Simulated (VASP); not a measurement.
# SiGeH2 in VASP: single point with PBE

Aim: the single point of SiGeH2 with PBE.

Program: VASP 6.6.1. These are calculated values, not measurements. Logs are shortened: lines on timing, memory, paths and dates and some standing lists are left out, and cuts for length are marked.

## 1. The cell of the first run

The cell holds a slab with vacuum, 4 atoms: a = 3.934 Å, b = 3.934 Å, c = 31.105 Å, α = 90.00°, β = 90.00°, γ = 120.00°.

## 2. Single point, PBE, non-collinear spin, zero start, spin-orbit coupling

The input, INCAR:

```
SYSTEM = SiGeH2
PREC = Accurate
ENCUT = 410
EDIFF = 1E-6
ISMEAR = 0
SIGMA = 0.01
LREAL = .FALSE.
LASPH = .TRUE.
NELM = 200
ALGO = Normal
ISIF = 2
LWAVE = .FALSE.
LCHARG = .FALSE.
LNONCOLLINEAR = .TRUE.
MAGMOM = 0 0 0 0 0 0 0 0 0 0 0 0
LORBIT = 11
LSORBIT = .TRUE.
GGA_COMPAT = .FALSE.
LORBMOM = .TRUE.
LDIPOL = .TRUE.
IDIPOL = 3
DIPOL = 0.5 0.5 0.321
GGA = PE
NBANDS = 34
NELMDL = -8
```

The input, KPOINTS:

```
regular mesh
0
G
  12 12 1
  0 0 0
```

The input, POSCAR:

```
SiGeH2
1.0
    3.9342551494      0.0000000000      0.0000000000
   -1.9671275747      3.4071649043      0.0000000000
    0.0000000000      0.0000000000     31.1052000000
Si Ge H
1 1 2
Direct
    0.3333333333      0.6666666667      0.3326469565
    0.6666666667      0.3333333333      0.3094191998
    0.3333333333      0.6666666667      0.3805662280
    0.6666666667      0.3333333333      0.2601145519
```

Potentials or basis: VASP PAW PBE potentials, release 64 (Si, Ge_d, H).

Command:

```
> cat potpaw_PBE.64/Si/POTCAR potpaw_PBE.64/Ge_d/POTCAR potpaw_PBE.64/H/POTCAR > POTCAR
> mpirun -np 1 vasp_ncl > vasp.out
```

OUTCAR:

```text
SYSTEM = SiGeH2
   PREC = Accurate
   ENCUT = 410
   EDIFF = 1E-6
   ISMEAR = 0
   LREAL = .FALSE.
   LASPH = .TRUE.
   NELM = 200
   ISIF = 2
   LNONCOLLINEAR = .TRUE.
   LORBIT = 11
   LSORBIT = .TRUE.
   GGA = PE
   NELMDL = -8

 ion  position               nearest neighbor table
   1  0.333  0.667  0.333-   3 1.49   2 2.38   2 2.38   2 2.38
   2  0.667  0.333  0.309-   4 1.53   1 2.38   1 2.38   1 2.38
   3  0.333  0.667  0.381-   1 1.49
   4  0.667  0.333  0.260-   2 1.53

  LATTYP: Found a hexagonal cell.
 ALAT       =     3.9342551494
 C/A-ratio  =     7.9062487863

  Lattice vectors:

 A1 = (   3.9342551494,   0.0000000000,   0.0000000000)
 A2 = (  -1.9671275747,   3.4071649043,   0.0000000000)
 A3 = (   0.0000000000,   0.0000000000,  31.1052000000)

Analysis of symmetry for initial positions (statically):
=====================================================================
 Subroutine PRICEL returns:
 Original cell was already a primitive cell.

 Routine SETGRP: Setting up the symmetry group for a
 hexagonal supercell.

 Subroutine GETGRP returns: Found  6 space group operations
 (whereof  6 operations were pure point group operations)
 out of a pool of 24 trial point group operations.

The static configuration has the point symmetry C_3v.

Analysis of symmetry for dynamics (positions and initial velocities):
=====================================================================
 Subroutine PRICEL returns:
 Original cell was already a primitive cell.

 Routine SETGRP: Setting up the symmetry group for a
 hexagonal supercell.

 Subroutine GETGRP returns: Found  6 space group operations
 (whereof  6 operations were pure point group operations)
 out of a pool of 24 trial point group operations.

The dynamic configuration has the point symmetry C_3v.

Analysis of structural, dynamic, and magnetic symmetry:
=====================================================================
 Subroutine PRICEL returns:
 Original cell was already a primitive cell.

 Routine SETGRP: Setting up the symmetry group for a
 hexagonal supercell.

 Subroutine GETGRP returns: Found  6 space group operations
 (whereof  6 operations were pure point group operations)
 out of a pool of 24 trial point group operations.

The overall configuration has the point symmetry C_3v.

 Subroutine INISYM returns: Found  6 space group operations
 (whereof  6 operations are pure point group operations),
 and found     1 'primitive' translations

----------------------------------------------------------------------------------------

                                     Primitive cell

  volume of cell :     416.9545

  direct lattice vectors                    reciprocal lattice vectors
     3.934255149  0.000000000  0.000000000     0.254177719  0.146749575  0.000000000
    -1.967127575  3.407164904  0.000000000     0.000000000  0.293499149  0.000000000
     0.000000000  0.000000000 31.105200000     0.000000000  0.000000000  0.032148965

  length of vectors
     3.934255149  3.934255149 31.105200000     0.293499149  0.293499149  0.032148965

  position of ions in fractional coordinates (direct lattice)
     0.333333333  0.666666667  0.332646956
     0.666666667  0.333333333  0.309419200
     0.333333333  0.666666667  0.380566228
     0.666666667  0.333333333  0.260114552

  ion indices of the primitive-cell ions
   primitive index   ion index
                 1           1
                 2           2
                 3           3
                 4           4

----------------------------------------------------------------------------------------

 KPOINTS: regular mesh

Automatic generation of k-mesh.
 Grid dimensions read from file:
 generate k-points for:   12   12    1

 Generating k-lattice:

  Cartesian coordinates                     Fractional coordinates (reciprocal lattice)
     0.021181477  0.012229131  0.000000000     0.083333333  0.000000000  0.000000000
     0.000000000  0.024458262  0.000000000     0.000000000  0.083333333  0.000000000
     0.000000000  0.000000000  0.032148965     0.000000000  0.000000000  1.000000000

  Length of vectors
     0.024458262  0.024458262  0.032148965

  Shift w.r.t. Gamma in fractional coordinates (k-lattice)
     0.000000000  0.000000000  0.000000000

 Subroutine IBZKPT returns following result:
 ===========================================

 Found     31 irreducible k-points:

[... 66 lines left out ...]
  volume/ion in A,a.u.               =     104.24       703.44
  Fermi-wavevector in a.u.,A,eV,Ry     =   0.594824  1.124055  4.813956  0.353816
  Thomas-Fermi vector in A             =   1.644554
   LORBIT       =     11    0 simple, 1 ext, 2 COOP (PROOUT), +10 PAW based schemes
   GGA     = PE    functional components
   LHFCALC =     F    Hartree Fock is set to
   AEXX    =    0.0000 exact exchange contribution
   IVDW    =     0    specifies the selected vdW correction
   LEPSILON=     F    determine dielectric tensor
   LRPA    =     F    only Hartree local field effects (RPA)
 Gauss-broadening in eV      SIGMA  =   0.01
  energy-cutoff  :      410.00
  volume of cell :      416.95
 maximum number of plane-waves:     15902
 NGX is ok and might be reduce to    28
   NGX = 13   NGY = 13   NGZ =103

 number of electron      20.0000000 magnetization       0.0000000      0.0000000      0.0000000

 number of electron      20.0000001 magnetization      -0.0000000     -0.0000000     -0.0000000

 dipolmoment           0.000000      0.000000      0.000341 electrons x Angstroem

 number of electron      20.0000001 magnetization      -0.0000000      0.0000000      0.0000000

 number of electron      20.0000001 magnetization      -0.0000000     -0.0000000      0.0000000

 dipolmoment           0.000000      0.000000     -0.000829 electrons x Angstroem

 Free energy of the ion-electron system (eV)
  ---------------------------------------------------
  ext. energy  EPLUGINS =         0.00000000
  ---------------------------------------------------
  free energy    TOTEN  =       -16.42438590 eV

  energy without entropy =      -16.42438590  energy(sigma->0) =      -16.42438590

 E-fermi :  -3.7985     XC(G=0):  -1.6217

 val. band max:       -3.8783688497   @ k =   0.0000   0.0000   0.0000
 cond. band min:      -2.0034490037   @ k =   0.0000   0.0000   0.0000
 fundamental gap:      1.8749198460
 Fermi energy:        -3.7984612149

 k-point     1 :       0.0000    0.0000    0.0000
  band No.  band energies     occupation
      1     -27.8999      1.00000
      2     -27.8999      1.00000
      3     -27.8907      1.00000
      4     -27.8907      1.00000
      5     -27.3307      1.00000
      6     -27.3307      1.00000
[... 829 lines left out ...]
     31       2.5831      0.00000
     32       2.5931      0.00000

 [... further k-points ...]

 [bands above 32 left out]

------------------------ aborting loop because EDIFF is reached ----------------------------------------

 vacuum level on the upper side and lower side of the slab       (xc-potential included)        -0.004         0.007

  FORCE on cell =-STRESS in cart. coord.  units (eV):
  Direction    XX          YY          ZZ          XY          YZ          ZX
  --------------------------------------------------------------------------------------
  -------------------------------------------------------------------------------------
  Total        0.4817254      0.4817254      0.5397721     -0.0000000      0.0000000      0.0000000
  in kB        1.8510641      1.8510641      2.0741125     -0.0000000      0.0000000      0.0000000
  external PRESSURE =       1.9254136 kB  Pullay stress =       0.0000000 kB

 VOLUME and BASIS-vectors are now :
 -----------------------------------------------------------------------------
  energy-cutoff  :      410.00
  volume of cell :      416.95
      direct lattice vectors                 reciprocal lattice vectors
     3.934255149  0.000000000  0.000000000     0.254177719  0.146749575  0.000000000
    -1.967127575  3.407164904  0.000000000     0.000000000  0.293499149  0.000000000
     0.000000000  0.000000000 31.105200000     0.000000000  0.000000000  0.032148965

 POSITION                                       TOTAL-FORCE (eV/Angst)
 -----------------------------------------------------------------------------------
     -0.00000      2.27144     10.34705         0.000000     -0.000000     -0.026555
      1.96713      1.13572      9.62455        -0.000000      0.000000      0.080694
     -0.00000      2.27144     11.83759         0.000000     -0.000000      0.166510
      1.96713      1.13572      8.09092         0.000000     -0.000000     -0.220649
 -----------------------------------------------------------------------------------
    total drift:                                0.000000     -0.000000      0.000654

  FREE ENERGIE OF THE ION-ELECTRON SYSTEM (eV)
  ---------------------------------------------------
  free  energy   TOTEN  =       -16.4243859010 eV

  energy  without entropy=      -16.4243859010  energy(sigma->0) =      -16.42438590

 vacuum level on the upper side and lower side of the slab         1.069         1.080

 orbital moment (x)

 # of ion     p       d       tot
 ----------------------------------------
  1        -0.000   0.000  -0.000
  2         0.000  -0.000  -0.000
  3         0.000   0.000   0.000
  4         0.000   0.000   0.000
 ----------------------------------------
           -0.000  -0.000  -0.000

 orbital moment (y)

 # of ion     p       d       tot
 ----------------------------------------
  1         0.000   0.000   0.000
  2         0.000   0.000   0.000
  3         0.000   0.000   0.000
  4         0.000   0.000   0.000
 ----------------------------------------
            0.000   0.000   0.000

 orbital moment (z)

 # of ion     p       d       tot
 ----------------------------------------
  1         0.000   0.000   0.000
  2         0.000   0.000   0.000
  3         0.000   0.000   0.000
  4         0.000   0.000   0.000
 ----------------------------------------
            0.000   0.000   0.000

 Spin-Orbit-Coupling matrix elements

 Ion:    1  E_soc:     -0.0003576
 l=   1
     0.0000000    -0.0000567    -0.0000653
    -0.0000567     0.0000000    -0.0000567
    -0.0000653    -0.0000567     0.0000000
 l=   2
     0.0000000     0.0000000     0.0000000     0.0000000     0.0000000
     0.0000000     0.0000000     0.0000000     0.0000000     0.0000000
     0.0000000     0.0000000     0.0000000     0.0000000     0.0000000
     0.0000000     0.0000000     0.0000000     0.0000000     0.0000000
     0.0000000     0.0000000     0.0000000     0.0000000     0.0000000
 l=   3
     0.0000000     0.0000000     0.0000000     0.0000000     0.0000000     0.0000000     0.0000000
     0.0000000     0.0000000     0.0000000     0.0000000     0.0000000     0.0000000     0.0000000
     0.0000000     0.0000000     0.0000000     0.0000000     0.0000000     0.0000000     0.0000000
     0.0000000     0.0000000     0.0000000     0.0000000     0.0000000     0.0000000     0.0000000
[... 49 lines left out ...]
 l=   2
     0.0000000     0.0000000     0.0000000     0.0000000     0.0000000
     0.0000000     0.0000000     0.0000000     0.0000000     0.0000000
     0.0000000     0.0000000     0.0000000     0.0000000     0.0000000
     0.0000000     0.0000000     0.0000000     0.0000000     0.0000000
     0.0000000     0.0000000     0.0000000     0.0000000     0.0000000
 l=   3
     0.0000000     0.0000000     0.0000000     0.0000000     0.0000000     0.0000000     0.0000000
     0.0000000     0.0000000     0.0000000     0.0000000     0.0000000     0.0000000     0.0000000
     0.0000000     0.0000000     0.0000000     0.0000000     0.0000000     0.0000000     0.0000000
     0.0000000     0.0000000     0.0000000     0.0000000     0.0000000     0.0000000     0.0000000
     0.0000000     0.0000000     0.0000000     0.0000000     0.0000000     0.0000000     0.0000000
     0.0000000     0.0000000     0.0000000     0.0000000     0.0000000     0.0000000     0.0000000
     0.0000000     0.0000000     0.0000000     0.0000000     0.0000000     0.0000000     0.0000000

 total charge

# of ion       s       p       d       tot
------------------------------------------
    1        0.745   0.949   0.000   1.695
    2        1.093   1.421  10.039  12.553
    3        0.567   0.014   0.000   0.581
    4        0.544   0.013   0.000   0.557
--------------------------------------------------
tot          2.949   2.397  10.039  15.385

 magnetization (x)

# of ion       s       p       d       tot
------------------------------------------
    1        0.000   0.000   0.000   0.000
    2        0.000   0.000  -0.000   0.000
    3        0.000   0.000   0.000   0.000
    4       -0.000   0.000   0.000  -0.000
--------------------------------------------------
tot          0.000   0.000  -0.000   0.000

 magnetization (y)

# of ion       s       p       d       tot
------------------------------------------
    1        0.000   0.000   0.000   0.000
    2        0.000   0.000   0.000   0.000
    3        0.000   0.000   0.000   0.000
    4        0.000   0.000   0.000   0.000
--------------------------------------------------
tot          0.000   0.000   0.000   0.000

 magnetization (z)

# of ion       s       p       d       tot
------------------------------------------
    1        0.000   0.000   0.000   0.000
    2        0.000   0.000  -0.000  -0.000
    3        0.000   0.000   0.000   0.000
    4        0.000   0.000   0.000   0.000
--------------------------------------------------
tot          0.000   0.000  -0.000   0.000
```

Run time: 16 min. Hardware: 1 thread of Intel Xeon 6975P-C (Granite Rapids), shared host; peak memory 1.3 GiB.

What came out:

```
Free energy                                           : -16.4244 eV
Largest force                                         : 0.221 eV/Å
Net moment                                            : 0.00 μB per cell
Valence electrons inside the program's atomic spheres : Si 1.70; Ge 12.55; H 0.58, 0.56
```

Forces on the atoms (eV/Å):
```
Si   0.000  0.000 -0.027
Ge   0.000  0.000  0.081
H    0.000  0.000  0.167
H    0.000  0.000 -0.221
```

Moments on the atoms (μB; x, y, z):
```
Si  0.00 0.00 0.00
Ge  0.00 0.00 0.00
H   0.00 0.00 0.00
H   0.00 0.00 0.00
```
